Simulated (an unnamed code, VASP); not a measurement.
## Two plane-wave programs on InP

Contents of INCAR:

```
SYSTEM = InP
  PREC = Accurate
  ENCUT = 500
  EDIFF = 1E-6
  ISMEAR = 1
  SIGMA = 0.1
  LREAL = .False.
  LASPH = .True.
  NELM = 120
  ALGO = Normal
  ISIF = 2
  LWAVE = .False.
  LCHARG = .False.
  GGA = PE
  NBANDS = 16
  GGA_COMPAT = .False.
```

File KPOINTS:

```
Automatic mesh
0
Gamma
  3 3 3
  0 0 0
```

File POSCAR:

```
InP
1.0
    0.0000000000      2.9305000000      2.9305000000
    2.9305000000      0.0000000000      2.9305000000
    2.9305000000      2.9305000000      0.0000000000
In P
1 1
Direct
    0.0039883122      0.0017887079     -0.0069290421
    0.2352151276      0.2433690661      0.2756862256
```

Input for the unnamed code:

```yaml
crystal:
  lattice:
    - [0.0, 2.9305, 2.9305]
    - [2.9305, 0.0, 2.9305]
    - [2.9305, 2.9305, 0.0]
  atoms:
    - { symbol: In, position: [0.003988312214612259, 0.0017887079155603331, -0.006929042054806438] }
    - { symbol: P, position: [0.235215127576119, 0.2433690661378109, 0.2756862255842229] }
basis:
  ecutwfc: 550.0
kpoints:
  mp_grid:
    grid: [3, 3, 3]
hamiltonian:
  xc: pbe
  pseudopotentials:
    kind: paw
scf:
  occupations:
    method: methfessel_paxton
output:
  forces: true
```

Alike in both runs: task single point; functional PBE; k mesh 3 × 3 × 3; no spin polarisation.

|  | VASP | unnamed code |
| --- | --- | --- |
| version | VASP 6.6.1 | unnamed code |
| potentials or method | VASP PAW PBE potentials, release 64 (In_d, P), cutoff 500 eV | plane waves, PAW |
| occupations | methfessel-paxton of order 1, width 0.1 eV | methfessel-paxton of order 1 |
| valence electrons in the cell | 18 | 18 |

|  | VASP | unnamed code | unnamed code less VASP |
| --- | --- | --- | --- |
| rms of the force components (eV/Å) | 0.656 | 0.662 | +0.0064 |

Atom by atom the forces differ by 0.007 eV/Å (rms over components).

The k mesh is coarse, so the values compare programs but aren't converged.
